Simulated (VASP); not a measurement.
## Pb: single point with PBEsol

Crystal: Pb.

```
Pb
1.0
     0.00000    2.37235    2.37235
     2.37235    0.00000    2.37235
     2.37235    2.37235    0.00000
Pb
1
Direct
  0.00000 0.00000 0.00000
```

* Program: VASP 6.6.1
* Task: single point
* Functional: PBEsol
* Potentials or basis: VASP PAW PBE potentials, release 64 (Pb_d)
* Cutoff: 500 eV
* k mesh: 16 × 16 × 16
* Occupations: gaussian, width 0.1 eV
* Spin: no spin polarisation

| Item | Value |
| --- | --- |
| Pressure | 7.4 GPa |
| Band gap on the k mesh | zero (bands 7 and 8 overlap by 10.42 eV) |

Levels at points of the mesh, in eV from the Fermi level:
```tsv
k point	band 4	band 5	band 6	band 7	band 8	band 9	band 10	band 11
(0.00, 0.00, 0.00)	-16.97	-16.97	-12.77	8.38	8.38	8.38	9.74	12.88
(0.50, 0.00, 0.00)	-16.78	-16.78	-8.33	-4.96	6.24	6.24	9.21	10.63
(0.50, 0.50, 0.00)	-16.73	-16.73	-6.59	-3.89	2.10	2.10	5.72	7.02
```

It took 13 s on 1 thread of Intel Xeon 8481C, on a shared host, peak memory 0.17 GiB.

Caveat: the cell stands under pressure; the PAW data sets were made with another functional, which shifts forces and pressure a little; spin-orbit coupling is left out, which moves the levels of the heavy elements.
